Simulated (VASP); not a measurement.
Runs of VASP 6.6.1 on Se. The structure is that of space group Pm-3m (No. 221), or close to it. The cells are those of the table. This isn't the form of Se at room conditions, which is trigonal, of chains.

```csv
task,cell,k mesh,gap on the mesh (eV),pressure (GPa)
relaxation of shape and atoms at fixed volume,"relaxed from a = 2.628 Å, 1 atom",16 × 16 × 16,none,21.2
single point,"a = 2.586 Å, 1 atom",18 × 18 × 18,none,30.1
single point,"a = 2.669 Å, 1 atom",16 × 16 × 16,none,14.0
single point,"a = 2.400 Å, 1 atom",18 × 18 × 18,none,(b)
relaxation of shape and atoms at fixed volume,"relaxed from a = 2.669 Å, 1 atom",16 × 16 × 16,none,14.0
single point,"a = 2.785 Å, 1 atom",16 × 16 × 16,none,0.1
single point,"a = 2.748 Å, 1 atom",16 × 16 × 16,none,3.7
single point,"a = 2.449 Å, 1 atom",18 × 18 × 18,none,(a)
```

Alike in all rows: level PBEsol; potentials or basis VASP PAW PBE potentials, release 64 (Se); no spin polarisation; cutoff (eV) 500; smearing gaussian 0.05 eV.

Problem. Estimate the missing entries.

Solution. (a) 71.9; (b) 92.2.

Caveats: the PAW data sets were made with another functional, which shifts forces and pressure a little; the cell stands under pressure (at least some runs).

A k mesh can miss the band edges, and the runs leave out spin-orbit coupling on Se.

A gap of «none» marks levels without a gap at the run's occupations.

Wall-clock times: PBEsol cell relaxation (2 runs), 29 s each; PBEsol single point (6 runs), 25 to 40 s each. They ran on one MPI rank of Intel Xeon (Emerald Rapids) or Intel Xeon 8481C. Launch command: `mpirun -np 1 vasp_std > vasp.out`. Each time covers all that its run computed. The hosts were shared with other jobs, which can slow a run.
